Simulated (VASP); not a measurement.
# GaCo (Pm-3m) in VASP: notebook

GaCo is run at these levels: PBEsol; tasks: single point.

All numbers are computed with VASP 6.6.1; they aren't measurements. Logs are shortened: lines on timing, memory, paths and dates and some standing lists are left out, and cuts for length are marked.

### 1 The cell of the first run

Symmetry: Pm-3m, No. 221, cubic system. Conventional cell: a = 2.841 Å, b = 2.841 Å, c = 2.841 Å, α = 90.00°, β = 90.00°, γ = 90.00°. Ga (site symmetry m-3m) has 8 Co at 2.46 Å and 6 Ga at 2.84 Å within 3.2 Å. Co (site symmetry m-3m) has 8 Ga at 2.46 Å and 6 Co at 2.84 Å within 3.2 Å.

### 2 Single point, PBEsol

INCAR

```
SYSTEM = GaCo
PREC = Accurate
ENCUT = 520
EDIFF = 1E-6
ISMEAR = -1
SIGMA = 0.1
LREAL = .FALSE.
LASPH = .TRUE.
NELM = 100
ALGO = Normal
ISIF = 2
LWAVE = .FALSE.
LCHARG = .TRUE.
GGA = PS
LELF = .TRUE.
LVHAR = .TRUE.
NBANDS = 18
```

KPOINTS

```
regular mesh
0
G
  12 12 12
  0 0 0
```

POSCAR

```
GaCo
1.0
    2.8406841512      0.0000000000      0.0000000000
    0.0000000000      2.8406841512      0.0000000000
    0.0000000000      0.0000000000      2.8406841512
Ga Co
1 1
Direct
    0.5000000000      0.5000000000      0.5000000000
    0.0000000000      0.0000000000      0.0000000000
```

Potentials or basis: VASP PAW PBE potentials, release 64 (Ga_d, Co).

Command:

```sh
> cat potpaw_PBE.64/Ga_d/POTCAR potpaw_PBE.64/Co/POTCAR > POTCAR
> mpirun -np 1 vasp_std > vasp.out
```

OUTCAR:

```text
SYSTEM = GaCo
   PREC = Accurate
   ENCUT = 520
   EDIFF = 1E-6
   ISMEAR = -1
   LREAL = .FALSE.
   LASPH = .TRUE.
   NELM = 100
   ISIF = 2
   GGA = PS

 ion  position               nearest neighbor table
   1  0.500  0.500  0.500-   2 2.46   2 2.46   2 2.46   2 2.46   2 2.46   2 2.46   2 2.46   2 2.46

   2  0.000  0.000  0.000-   1 2.46   1 2.46   1 2.46   1 2.46   1 2.46   1 2.46   1 2.46   1 2.46

  LATTYP: Found a simple cubic cell.
 ALAT       =     2.8406841512

  Lattice vectors:

 A1 = (   2.8406841512,   0.0000000000,   0.0000000000)
 A2 = (   0.0000000000,   2.8406841512,   0.0000000000)
 A3 = (   0.0000000000,   0.0000000000,   2.8406841512)

Analysis of symmetry for initial positions (statically):
=====================================================================
 Subroutine PRICEL returns:
 Original cell was already a primitive cell.

 Routine SETGRP: Setting up the symmetry group for a
 simple cubic supercell.

 Subroutine GETGRP returns: Found 48 space group operations
 (whereof 48 operations were pure point group operations)
 out of a pool of 48 trial point group operations.

The static configuration has the point symmetry O_h .

Analysis of symmetry for dynamics (positions and initial velocities):
=====================================================================
 Subroutine PRICEL returns:
 Original cell was already a primitive cell.

 Routine SETGRP: Setting up the symmetry group for a
 simple cubic supercell.

 Subroutine GETGRP returns: Found 48 space group operations
 (whereof 48 operations were pure point group operations)
 out of a pool of 48 trial point group operations.

The dynamic configuration has the point symmetry O_h .

 Subroutine INISYM returns: Found 48 space group operations
 (whereof 48 operations are pure point group operations),
 and found     1 'primitive' translations

----------------------------------------------------------------------------------------

                                     Primitive cell

  volume of cell :      22.9229

  direct lattice vectors                    reciprocal lattice vectors
     2.840684151  0.000000000  0.000000000     0.352027873  0.000000000  0.000000000
     0.000000000  2.840684151  0.000000000     0.000000000  0.352027873  0.000000000
     0.000000000  0.000000000  2.840684151     0.000000000  0.000000000  0.352027873

  length of vectors
     2.840684151  2.840684151  2.840684151     0.352027873  0.352027873  0.352027873

  position of ions in fractional coordinates (direct lattice)
     0.500000000  0.500000000  0.500000000
     0.000000000  0.000000000  0.000000000

  ion indices of the primitive-cell ions
   primitive index   ion index
                 1           1
                 2           2

----------------------------------------------------------------------------------------

 KPOINTS: regular mesh

Automatic generation of k-mesh.
 Grid dimensions read from file:
 generate k-points for:   12   12   12

 Generating k-lattice:

  Cartesian coordinates                     Fractional coordinates (reciprocal lattice)
     0.029335656  0.000000000  0.000000000     0.083333333  0.000000000  0.000000000
     0.000000000  0.029335656  0.000000000     0.000000000  0.083333333  0.000000000
     0.000000000  0.000000000  0.029335656     0.000000000  0.000000000  0.083333333

  Length of vectors
     0.029335656  0.029335656  0.029335656

  Shift w.r.t. Gamma in fractional coordinates (k-lattice)
     0.000000000  0.000000000  0.000000000

 Subroutine IBZKPT returns following result:
 ===========================================

 Found     84 irreducible k-points:

 Following reciprocal coordinates:
            Coordinates               Weight
  0.000000  0.000000  0.000000      1.000000
  0.083333  0.000000  0.000000      6.000000
  0.166667  0.000000  0.000000      6.000000
  0.250000  0.000000  0.000000      6.000000
  0.333333  0.000000  0.000000      6.000000
  0.416667  0.000000  0.000000      6.000000
[... 16 lines left out ...]
  0.333333  0.333333  0.000000     12.000000
  0.416667  0.333333  0.000000     24.000000
 [... further k-points ...]
   k-points           NKPTS =     84   k-points in BZ     NKDIM =     84   number of bands    NBANDS=     18
   number of dos      NEDOS =    301   number of ions     NIONS =      2
   total plane-waves  NPLWV =  13824
   dimension x,y,z NGX =    24 NGY =   24 NGZ =   24
   dimension x,y,z NGXF=    48 NGYF=   48 NGZF=   48
   ions per type =               1   1
   NGX,Y,Z   is equivalent  to a cutoff of  14.05, 14.05, 14.05 a.u.
   NGXF,Y,Z  is equivalent  to a cutoff of  28.09, 28.09, 28.09 a.u.
 SYSTEM =  GaCo
   PREC   = accura    normal or accurate (medium, high low for compatibility)
   ISTART =      0    job   : 0-new  1-cont  2-samecut
   ICHARG =      2    charge: 1-file 2-atom 10-const
   ISPIN  =      1    spin polarized calculation?
   LNONCOLLINEAR =      F non collinear calculations
   LSORBIT =      F    spin-orbit coupling
   LASPH  =      T    aspherical Exc in radial PAW
   ENCUT  =  520.0 eV  38.22 Ry    6.18 a.u.   5.28  5.28  5.28*2*pi/ulx,y,z
   NELM   =    100;   NELMIN=  2; NELMDL= -5     # of ELM steps
   EDIFF  = 0.1E-05   stopping-criterion for ELM
   LREAL  =      F    real-space projection
[... 7 lines left out ...]
   TEBEG  =    0.0;   TEEND  =   0.0 temperature during run
   PSTRESS=    0.0 pullay stress
   NELECT =      22.0000    total number of electrons
   NUPDOWN=      -1.0000    fix difference up-down
   EMIN   =  10.00;   EMAX   =-10.00  energy-range for DOS
   EFERMI =   0.00;   METHOD = LEGACY
   ISMEAR =    -1;   SIGMA  =   0.10  broadening in eV -4-tet -1-fermi 0-gaus
   EFERMI_NEDOS =   21; number of points for ismear=-14 and -15
   IALGO  =     38    algorithm
   IMIX   =      4    mixing-type and parameters
     AMIX     =   0.40;   BMIX     =  1.00
     AMIX_MAG =   1.60;   BMIX_MAG =  1.00
  volume/ion in A,a.u.               =      11.46        77.35
  Fermi-wavevector in a.u.,A,eV,Ry     =   1.614827  3.051581 35.479471  2.607668
  Thomas-Fermi vector in A             =   2.709673
   LORBIT       =      0    0 simple, 1 ext, 2 COOP (PROOUT), +10 PAW based schemes
   GGA     = PS    functional components
   LHFCALC =     F    Hartree Fock is set to
   AEXX    =    0.0000 exact exchange contribution
   IVDW    =     0    specifies the selected vdW correction
   LEPSILON=     F    determine dielectric tensor
   LRPA    =     F    only Hartree local field effects (RPA)
 non-spin polarized calculation
  energy-cutoff  :      520.00
  volume of cell :       22.92
 maximum number of plane-waves:       630
 NGX is ok and might be reduce to    24
   NGX = 11   NGY = 11   NGZ = 11

 number of electron      21.9999997 magnetization

 Free energy of the ion-electron system (eV)
  ---------------------------------------------------
  ext. energy  EPLUGINS =         0.00000000
  ---------------------------------------------------
  free energy    TOTEN  =       -11.79399121 eV

  energy without entropy =      -11.75680583  energy(sigma->0) =      -11.77539852

 E-fermi :  10.1148     XC(G=0): -13.5802

 val. band max:       10.1044061393   @ k =   0.5000   0.3333   0.0000
 cond. band min:      10.1540044840   @ k =   0.4167   0.4167   0.0833
 fundamental gap:      0.0495983447
 Fermi energy:        10.1148044326

 k-point     1 :       0.0000    0.0000    0.0000
  band No.  band energies     occupation
      1      -5.0252      2.00000
      2      -5.0252      2.00000
      3      -4.6357      2.00000
      4      -4.6357      2.00000
      5      -4.6357      2.00000
      6      -2.2796      2.00000
[... 10 lines left out ...]
     17      23.3233      0.00000
     18      33.3337      0.00000

 k-point     2 :       0.0833    0.0000    0.0000
  band No.  band energies     occupation
      1      -5.0208      2.00000
      2      -5.0048      2.00000
      3      -4.6431      2.00000
      4      -4.6431      2.00000
      5      -4.6339      2.00000
      6      -2.1442      2.00000
[... 10 lines left out ...]
     17      24.0257      0.00000
     18      32.2376      0.00000

 k-point     3 :       0.1667    0.0000    0.0000
  band No.  band energies     occupation
      1      -5.0089      2.00000
      2      -4.9509      2.00000
      3      -4.6632      2.00000
      4      -4.6632      2.00000
      5      -4.6291      2.00000
      6      -1.7374      2.00000
[... 10 lines left out ...]
     17      26.4394      0.00000
     18      30.4384      0.00000

 k-point     4 :       0.2500    0.0000    0.0000
  band No.  band energies     occupation
      1      -4.9927      2.00000
      2      -4.8805      2.00000
      3      -4.6906      2.00000
      4      -4.6906      2.00000
      5      -4.6225      2.00000
      6      -1.0605      2.00000
[... 10 lines left out ...]
     17      28.4854      0.00000
     18      28.4877      0.00000

 k-point     5 :       0.3333    0.0000    0.0000
  band No.  band energies     occupation
      1      -4.9764      2.00000
      2      -4.8132      2.00000
      3      -4.7178      2.00000
      4      -4.7178      2.00000
      5      -4.6159      2.00000
      6      -0.1249      2.00000
[... 10 lines left out ...]
     17      26.2854      0.00000
     18      26.2854      0.00000

 k-point     6 :       0.4167    0.0000    0.0000
  band No.  band energies     occupation
      1      -4.9645      2.00000
      2      -4.7655      2.00000
      3      -4.7376      2.00000
      4      -4.7376      2.00000
      5      -4.6111      2.00000
      6       1.0312      2.00000
[... 307 lines left out ...]
 k-point    21 :       0.4167    0.2500    0.0000
  band No.  band energies     occupation
      1      -4.8969      2.00000
      2      -4.8724      2.00000
      3      -4.7463      2.00000
      4      -4.6875      2.00000
      5      -4.6386      2.00000
      6       1.9897      2.00000
[... 10 lines left out ...]
     17      25.5121      0.00000
     18      26.4551      0.00000

 k-point    22 :       0.5000    0.2500    0.0000
  band No.  band energies     occupation
      1      -4.8924      2.00000
      2      -4.8851      2.00000
      3      -4.7546      2.00000
      4      -4.6878      2.00000
      5      -4.6195      2.00000
      6       2.7048      2.00000
[... 10 lines left out ...]
     17      24.7311      0.00000
     18      25.9905      0.00000

 k-point    23 :       0.3333    0.3333    0.0000
  band No.  band energies     occupation
      1      -4.9000      2.00000
      2      -4.8857      2.00000
      3      -4.7315      2.00000
      4      -4.7168      2.00000
      5      -4.6165      2.00000
      6       1.7625      2.00000
[... 10 lines left out ...]
     17      26.9270      0.00000
     18      27.0731      0.00000

 k-point    24 :       0.4167    0.3333    0.0000
  band No.  band energies     occupation
      1      -4.9364      2.00000
      2      -4.8790      2.00000
      3      -4.7508      2.00000
      4      -4.7250      2.00000
      5      -4.5609      2.00000
      6       2.6574      2.00000
[... 10 lines left out ...]
     17      26.2415      0.00000
     18      26.3426      0.00000

 [... further k-points ...]
[... 5 lines left out ...]
  --------------------------------------------------------------------------------------
  -------------------------------------------------------------------------------------
  Total        0.0264323      0.0264323      0.0264323      0.0000000      0.0000000     -0.0000000
  in kB        1.8474655      1.8474655      1.8474655      0.0000000      0.0000000     -0.0000000
  external PRESSURE =       1.8474655 kB  Pullay stress =       0.0000000 kB

 VOLUME and BASIS-vectors are now :
 -----------------------------------------------------------------------------
  energy-cutoff  :      520.00
  volume of cell :       22.92
      direct lattice vectors                 reciprocal lattice vectors
     2.840684151  0.000000000  0.000000000     0.352027873  0.000000000  0.000000000
     0.000000000  2.840684151  0.000000000     0.000000000  0.352027873  0.000000000
     0.000000000  0.000000000  2.840684151     0.000000000  0.000000000  0.352027873

 POSITION                                       TOTAL-FORCE (eV/Angst)
 -----------------------------------------------------------------------------------
      1.42034      1.42034      1.42034         0.000000      0.000000      0.000000
      0.00000      0.00000      0.00000         0.000000      0.000000      0.000000
 -----------------------------------------------------------------------------------
    total drift:                                0.000000      0.000000     -0.000000

  FREE ENERGIE OF THE ION-ELECTRON SYSTEM (eV)
  ---------------------------------------------------
  free  energy   TOTEN  =       -11.7939912107 eV

  energy  without entropy=      -11.7568058332  energy(sigma->0) =      -11.77539852
```

Run time: 33 s. Hardware: 1 thread of Intel Xeon 8259CL, shared host; peak memory 0.17 GiB.

What came out:

```yaml
Free_energy: -11.7940 eV
Pressure: 0.2 GPa
Band_gap_on_the_k_mesh: zero (bands 11 and 12 overlap by 1.88 eV)
```

Caveat: the PAW data sets were made with another functional, which shifts forces and pressure a little; the run has no spin polarisation. Spin polarisation is off, so any magnetic state and its effect on volume and gap are missing.

### 3 Single point, PBEsol

INCAR

```
  PREC = Accurate
  ENCUT = 520
  EDIFF = 1E-6
  ISMEAR = -1
  SIGMA = 0.1
  LREAL = F
  LASPH = T
  NELM = 100
  ALGO = Normal
  ISIF = 2
  LWAVE = F
  LCHARG = F
  GGA = PS
  NBANDS = 18
```

KPOINTS

```
regular mesh
0
Gamma
  12 12 12
```

POSCAR is that of step 2.

Potentials or basis: VASP PAW PBE potentials, release 64 (Ga_d, Co).

Command:

```sh
> cat potpaw_PBE.64/Ga_d/POTCAR potpaw_PBE.64/Co/POTCAR > POTCAR
> mpirun -np 1 vasp_std > vasp.out
```

Run time: 35 s. Hardware: 1 thread of Intel Xeon 8259CL, shared host; peak memory 0.16 GiB.

The run converged. Its results:

```yaml
Free_energy: -11.7940 eV
Pressure: 0.2 GPa
Band_gap_on_the_k_mesh: zero (bands 11 and 12 overlap by 1.88 eV)
```

Levels at points of the mesh, in eV from the Fermi level:
| k point | band 7 | band 8 | band 9 | band 10 | band 11 | band 12 | band 13 | band 14 | band 15 | band 16 |
| --- | --- | --- | --- | --- | --- | --- | --- | --- | --- | --- |
| (0.00, 0.00, 0.00) | -2.67 | -2.67 | -0.72 | -0.72 | -0.72 | 5.35 | 5.35 | 5.35 | 11.37 | 11.37 |
| (0.50, 0.00, 0.00) | -7.10 | -2.44 | -1.80 | -1.80 | -0.72 | 0.15 | 11.04 | 11.04 | 11.86 | 12.99 |
| (0.50, 0.50, 0.00) | -3.24 | -3.24 | -2.56 | -1.24 | -1.24 | -0.23 | 2.50 | 3.36 | 11.94 | 15.50 |
| (0.50, 0.50, 0.50) | -4.27 | -4.27 | -0.19 | -0.19 | 0.92 | 3.95 | 3.95 | 3.95 | 5.01 | 5.01 |

Caveat: the PAW data sets were made with another functional, which shifts forces and pressure a little; the run has no spin polarisation.

The gap in the log of VASP goes by the Fermi energy; the results here count the filled bands.